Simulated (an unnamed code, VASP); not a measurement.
## KBe5C2 in VASP and in the unnamed code

```
CELL_PARAMETERS angstrom
5.79415 0.00000 0.00000
-2.89707 5.01788 0.00000
0.00000 0.00000 3.48683
ATOMIC_POSITIONS crystal
K 0.00000 0.00000 0.00000
Be 0.33333 0.66667 0.00000
Be 0.00000 0.50000 0.50000
Be 0.50000 0.50000 0.50000
Be 0.50000 0.00000 0.50000
Be 0.66667 0.33333 0.00000
C 0.33333 0.66667 0.50000
C 0.66667 0.33333 0.50000
```

Alike in both runs: task relaxation of cell and atoms; functional PBE; k mesh 6 × 6 × 12; occupations gaussian, width 0.1 eV; no spin polarisation.

```csv
,VASP,unnamed code
version,VASP 6.6.1,unnamed code
potentials or method,"VASP PAW PBE potentials, release 64 (K_sv, Be, C)","scalar-relativistic, plane waves, PAW"
plane-wave cutoff (eV),600,420
valence electrons in the cell,27,27
```

```tsv
	VASP	unnamed code	unnamed code less VASP
gap on the k mesh at the Fermi level, each at its own relaxed structure (eV)	none	none	-
relaxed volume (Å³/atom)	13.02	13.03	+0.007
relaxed length of the cell vector where the two differ most in proportion (Å)	5.935	5.936	+0.0012
```

A gap of «none» marks a metal or a gap that the smearing closes.

Cost of the runs:

|  | VASP | unnamed code |
| --- | --- | --- |
| wall time | not given | 35 s |
| run on | 1 core | 1 thread |
| processor | Intel Xeon Platinum 8488C (Sapphire Rapids) | Intel Xeon Platinum 8375C (Ice Lake) |
| launch command | `mpirun -np 1 vasp_std > vasp.out` | `dft run input.yaml --threads 1 --pin off --max-ram 2048MiB --backend cpu --events-out ev --progress --plain --runs-dir out` |

Each time is that of a single run on a host shared with other jobs, which can slow it. The unnamed code's time covers its whole relaxation, of 7 steps. The unnamed code was a development build. These times show the scale of the cost.
